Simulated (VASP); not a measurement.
# La2TeC2 (I4/mmm) in VASP: single point with PBE

Aim: the single point of La2TeC2 with PBE.

Everything below comes from runs of VASP 6.6.1. Logs are shortened: lines on timing, memory, paths and dates and some standing lists are left out, and cuts for length are marked.

**1. The cell of the first run**

The structure is tetragonal, space group I4/mmm (No. 139). Conventional cell: a = 6.348 Å, b = 6.348 Å, c = 6.349 Å, α = 90.00°, β = 90.00°, γ = 90.00°. Within 4.2 Å of La (site symmetry -4m2) lie 2 La at 3.17 Å and 8 C at 3.31 to 3.88 Å and 4 Te at 3.55 Å. Te (site symmetry 4/mmm) has 2 C at 2.52 Å within 3.3 Å. Within 1.7 Å of C (site symmetry 4mm) lie 1 C at 1.30 Å.

**2. Single point, PBE**

INCAR

```
SYSTEM = La2TeC2
PREC = Accurate
ENCUT = 600
EDIFF = 1E-6
ISMEAR = 0
SIGMA = 0.0107
LREAL = .False.
LASPH = .True.
NELM = 200
ALGO = Normal
ISIF = 2
LWAVE = .False.
LCHARG = .False.
GGA = PE
NBANDS = 26
GGA_COMPAT = .False.
LMAXMIX = 6
```

KPOINTS

```
Automatic mesh
0
Gamma
  4 4 4
  0 0 0
```

POSCAR

```
La2TeC2
1.0
   -3.1738890000      3.1738890000      3.1745920000
    3.1738890000     -3.1738890000      3.1745920000
    3.1738890000      3.1738890000     -3.1745920000
La Te C
2 1 2
Direct
    0.7500000000      0.2500000000      0.5000000000
    0.2500000000      0.7500000000      0.5000000000
    0.5000000000      0.5000000000      0.0000000000
    0.8972400000      0.8972400000      0.0000000000
    0.1027600000      0.1027600000      0.0000000000
```

Potentials or basis: VASP PAW PBE potentials, release 64 (La, Te, C).

Started as:

```
$ cat potpaw_PBE.64/La/POTCAR potpaw_PBE.64/Te/POTCAR potpaw_PBE.64/C/POTCAR > POTCAR
$ mpirun -np 1 vasp_std > vasp.out
```

OUTCAR:

```text
SYSTEM = La2TeC2
   PREC = Accurate
   ENCUT = 600
   EDIFF = 1E-6
   ISMEAR = 0
   LREAL = .False.
   LASPH = .True.
   NELM = 200
   ISIF = 2
   GGA = PE

 ion  position               nearest neighbor table
   1  0.750  0.250  0.500-   2 3.17   2 3.17   3 3.55   3 3.55   3 3.55   3 3.55
   2  0.250  0.750  0.500-   1 3.17   1 3.17   3 3.55   3 3.55   3 3.55   3 3.55
   3  0.500  0.500  0.000-   4 2.52   5 2.52   1 3.55   2 3.55   2 3.55   1 3.55   1 3.55   2 3.55
                             2 3.55   1 3.55
   4  0.897  0.897  0.000-   5 1.30   3 2.52
   5  0.103  0.103  0.000-   4 1.30   3 2.52

  LATTYP: Found a body centered tetragonal cell.
 ALAT       =     6.3477780000
 C/A-ratio  =     1.0002214948

  Lattice vectors:

 A1 = (  -3.1738890000,   3.1738890000,   3.1745920000)
 A2 = (   3.1738890000,  -3.1738890000,   3.1745920000)
 A3 = (   3.1738890000,   3.1738890000,  -3.1745920000)

Analysis of symmetry for initial positions (statically):
=====================================================================
 Subroutine PRICEL returns:
 Original cell was already a primitive cell.

 Routine SETGRP: Setting up the symmetry group for a
 body centered tetragonal supercell.

 Subroutine GETGRP returns: Found 16 space group operations
 (whereof 16 operations were pure point group operations)
 out of a pool of 16 trial point group operations.

The static configuration has the point symmetry D_4h.

Analysis of symmetry for dynamics (positions and initial velocities):
=====================================================================
 Subroutine PRICEL returns:
 Original cell was already a primitive cell.

 Routine SETGRP: Setting up the symmetry group for a
 body centered tetragonal supercell.

 Subroutine GETGRP returns: Found 16 space group operations
 (whereof 16 operations were pure point group operations)
 out of a pool of 16 trial point group operations.

The dynamic configuration has the point symmetry D_4h.

 Subroutine INISYM returns: Found 16 space group operations
 (whereof 16 operations are pure point group operations),
 and found     1 'primitive' translations

----------------------------------------------------------------------------------------

                                     Primitive cell

  volume of cell :     127.9179

  direct lattice vectors                    reciprocal lattice vectors
    -3.173889000  3.173889000  3.174592000     0.000000000  0.157535440  0.157500554
     3.173889000 -3.173889000  3.174592000     0.157535440  0.000000000  0.157500554
     3.173889000  3.173889000 -3.174592000     0.157535440  0.157535440  0.000000000

  length of vectors
     5.497742913  5.497742913  5.497742913     0.222764089  0.222764089  0.222788756

  position of ions in fractional coordinates (direct lattice)
     0.750000000  0.250000000  0.500000000
     0.250000000  0.750000000  0.500000000
     0.500000000  0.500000000  0.000000000
     0.897240000  0.897240000  0.000000000
     0.102760000  0.102760000  0.000000000

  ion indices of the primitive-cell ions
   primitive index   ion index
                 1           1
                 2           2
                 3           3
                 4           4
                 5           5

----------------------------------------------------------------------------------------

 KPOINTS: Automatic mesh

Automatic generation of k-mesh.
 Grid dimensions read from file:
 generate k-points for:    4    4    4

 Generating k-lattice:

  Cartesian coordinates                     Fractional coordinates (reciprocal lattice)
     0.000000000  0.039383860  0.039375139     0.250000000  0.000000000  0.000000000
     0.039383860  0.000000000  0.039375139     0.000000000  0.250000000  0.000000000
     0.039383860  0.039383860  0.000000000     0.000000000  0.000000000  0.250000000

  Length of vectors
     0.055691022  0.055691022  0.055697189

  Shift w.r.t. Gamma in fractional coordinates (k-lattice)
     0.000000000  0.000000000  0.000000000

 Subroutine IBZKPT returns following result:
 ===========================================

 Found     13 irreducible k-points:

 Following reciprocal coordinates:
            Coordinates               Weight
  0.000000  0.000000  0.000000      1.000000
  0.250000  0.000000  0.000000      8.000000
  0.500000  0.000000  0.000000      4.000000
  0.250000  0.250000  0.000000      8.000000
  0.500000  0.250000  0.000000     16.000000
 -0.250000  0.250000  0.000000      4.000000
  0.500000  0.500000  0.000000      2.000000
  0.250000  0.250000  0.250000      2.000000
 -0.250000  0.250000  0.250000      4.000000
  0.500000  0.500000  0.250000      4.000000
 -0.250000  0.500000  0.250000      8.000000
 -0.250000 -0.250000  0.250000      2.000000
  0.500000  0.500000  0.500000      1.000000
   k-points           NKPTS =     13   k-points in BZ     NKDIM =     13   number of bands    NBANDS=     26
   number of dos      NEDOS =    301   number of ions     NIONS =      5
   total plane-waves  NPLWV = 110592
   dimension x,y,z NGX =    48 NGY =   48 NGZ =   48
   dimension x,y,z NGXF=    96 NGYF=   96 NGZF=   96
   ions per type =               2   1   2
   NGX,Y,Z   is equivalent  to a cutoff of  14.51, 14.51, 14.51 a.u.
   NGXF,Y,Z  is equivalent  to a cutoff of  29.03, 29.03, 29.03 a.u.
 SYSTEM =  La2TeC2
   PREC   = accura    normal or accurate (medium, high low for compatibility)
   ISTART =      0    job   : 0-new  1-cont  2-samecut
   ICHARG =      2    charge: 1-file 2-atom 10-const
   ISPIN  =      1    spin polarized calculation?
   LNONCOLLINEAR =      F non collinear calculations
   LSORBIT =      F    spin-orbit coupling
   LASPH  =      T    aspherical Exc in radial PAW
   ENCUT  =  600.0 eV  44.10 Ry    6.64 a.u.  10.98 10.98 10.98*2*pi/ulx,y,z
   NELM   =    200;   NELMIN=  2; NELMDL= -5     # of ELM steps
   EDIFF  = 0.1E-05   stopping-criterion for ELM
   LREAL  =      F    real-space projection
   EDIFFG = 0.1E-04   stopping-criterion for IOM
   NSW    =      0    number of steps for IOM
   IBRION =     -1    ionic relax: 0-MD 1-quasi-New 2-CG
   NFREE  =      0    steps in history (QN), initial steepest desc. (CG)
   ISIF   =      2    stress and relaxation
   ISYM   =      2    0-nonsym 1-usesym 2-fastsym
   POTIM  = 0.5000    time-step for ionic-motion
   TEBEG  =    0.0;   TEEND  =   0.0 temperature during run
   PSTRESS=    0.0 pullay stress
   NELECT =      36.0000    total number of electrons
   NUPDOWN=      -1.0000    fix difference up-down
   EMIN   =  10.00;   EMAX   =-10.00  energy-range for DOS
   EFERMI =   0.00;   METHOD = LEGACY
   ISMEAR =     0;   SIGMA  =   0.01  broadening in eV -4-tet -1-fermi 0-gaus
   EFERMI_NEDOS =   21; number of points for ismear=-14 and -15
   IALGO  =     38    algorithm
   IMIX   =      4    mixing-type and parameters
     AMIX     =   0.40;   BMIX     =  1.00
     AMIX_MAG =   1.60;   BMIX_MAG =  1.00
  volume/ion in A,a.u.               =      25.58       172.65
  Fermi-wavevector in a.u.,A,eV,Ry     =   1.072832  2.027359 15.659888  1.150969
  Thomas-Fermi vector in A             =   2.208614
   LORBIT       =      0    0 simple, 1 ext, 2 COOP (PROOUT), +10 PAW based schemes
   GGA     = PE    functional components
   LHFCALC =     F    Hartree Fock is set to
   AEXX    =    0.0000 exact exchange contribution
   IVDW    =     0    specifies the selected vdW correction
   LEPSILON=     F    determine dielectric tensor
   LRPA    =     F    only Hartree local field effects (RPA)
 non-spin polarized calculation
 Gauss-broadening in eV      SIGMA  =   0.01
  energy-cutoff  :      600.00
  volume of cell :      127.92
 maximum number of plane-waves:      4289
 NGX is ok and might be reduce to    48

 number of electron      36.0000000 magnetization

 Free energy of the ion-electron system (eV)
  ---------------------------------------------------
  ext. energy  EPLUGINS =         0.00000000
  ---------------------------------------------------
  free energy    TOTEN  =       -28.67979504 eV

  energy without entropy =      -28.67900260  energy(sigma->0) =      -28.67939882

 E-fermi :   7.5425     XC(G=0):  -9.5067

 val. band max:        7.5341923260   @ k =   0.5000   0.5000   0.5000
 cond. band min:       7.5463712693   @ k =  -0.2500   0.2500   0.0000
 fundamental gap:      0.0121789433
 Fermi energy:         7.5424708783

 k-point     1 :       0.0000    0.0000    0.0000
  band No.  band energies     occupation
      1     -25.9483      2.00000
      2     -25.5758      2.00000
      3     -10.6539      2.00000
      4      -9.6798      2.00000
      5      -9.6798      2.00000
      6      -9.4383      2.00000
[... 18 lines left out ...]
     25       8.7144      0.00000
     26       8.9921      0.00000

 k-point     2 :       0.2500    0.0000    0.0000
  band No.  band energies     occupation
      1     -25.8960      2.00000
      2     -25.6328      2.00000
      3     -10.3488      2.00000
      4      -9.6886      2.00000
      5      -9.6526      2.00000
      6      -9.4931      2.00000
[... 18 lines left out ...]
     25       8.8195      0.00000
     26       8.9448      0.00000

 k-point     3 :       0.5000    0.0000    0.0000
  band No.  band energies     occupation
      1     -25.7668      2.00000
      2     -25.7667      2.00000
      3      -9.6432      2.00000
      4      -9.6186      2.00000
      5      -9.5862      2.00000
      6      -9.5645      2.00000
[... 253 lines left out ...]
 k-point    12 :      -0.2500   -0.2500    0.2500
  band No.  band energies     occupation
      1     -25.7743      2.00000
      2     -25.7594      2.00000
      3      -9.6457      2.00000
      4      -9.6457      2.00000
      5      -9.5920      2.00000
      6      -9.5267      2.00000
[... 18 lines left out ...]
     25       8.8368      0.00000
     26       8.9567      0.00000

 k-point    13 :       0.5000    0.5000    0.5000
  band No.  band energies     occupation
      1     -25.9321      2.00000
      2     -25.5891      2.00000
      3     -10.7298      2.00000
      4      -9.8388      2.00000
      5      -9.8388      2.00000
      6      -9.3200      2.00000
[... 18 lines left out ...]
     25       8.7782      0.00000
     26       8.7855      0.00000

------------------------ aborting loop because EDIFF is reached ----------------------------------------

  FORCE on cell =-STRESS in cart. coord.  units (eV):
  Direction    XX          YY          ZZ          XY          YZ          ZX
  --------------------------------------------------------------------------------------
  -------------------------------------------------------------------------------------
  Total       -6.9553730     -6.9553730      3.5671996      0.0000000      0.0000000     -0.0000000
  in kB      -87.1163416    -87.1163416     44.6793258      0.0000000      0.0000000     -0.0000000
  external PRESSURE =     -43.1844525 kB  Pullay stress =       0.0000000 kB

 VOLUME and BASIS-vectors are now :
 -----------------------------------------------------------------------------
  energy-cutoff  :      600.00
  volume of cell :      127.92
      direct lattice vectors                 reciprocal lattice vectors
    -3.173889000  3.173889000  3.174592000     0.000000000  0.157535440  0.157500554
     3.173889000 -3.173889000  3.174592000     0.157535440  0.000000000  0.157500554
     3.173889000  3.173889000 -3.174592000     0.157535440  0.157535440  0.000000000

 POSITION                                       TOTAL-FORCE (eV/Angst)
 -----------------------------------------------------------------------------------
     -0.00000      3.17389      1.58730        -0.000000     -0.000000      0.000000
      3.17389     -0.00000      1.58730        -0.000000     -0.000000     -0.000000
      0.00000      0.00000      3.17459        -0.000000     -0.000000      0.000000
      0.00000      0.00000      5.69674         0.000000      0.000000      0.397481
      0.00000      0.00000      0.65244         0.000000      0.000000     -0.397481
 -----------------------------------------------------------------------------------
    total drift:                               -0.000000     -0.000000      0.000000

  FREE ENERGIE OF THE ION-ELECTRON SYSTEM (eV)
  ---------------------------------------------------
  free  energy   TOTEN  =       -28.6797950406 eV

  energy  without entropy=      -28.6790026042  energy(sigma->0) =      -28.67939882
```

It took 2.1 min on 1 thread of Intel Xeon (Emerald Rapids), shared host; peak memory 0.37 GiB.

Results:

| Property | Result |
| --- | --- |
| Free energy | -28.6798 eV |
| Pressure | -4.3 GPa |
| Largest force | 0.397 eV/Å |
| Band gap on the k mesh | zero (bands 18 and 19 overlap by 0.87 eV) |

Forces in eV/Å, atoms in the order of the input:
```
La   0.000  0.000  0.000
La   0.000  0.000  0.000
Te   0.000  0.000  0.000
C    0.000  0.000  0.397
C    0.000  0.000 -0.397
```

Caveat: the stress differs along the axes, from -9 to 4 GPa; spin-orbit coupling is left out, which moves the levels of the heavy elements.
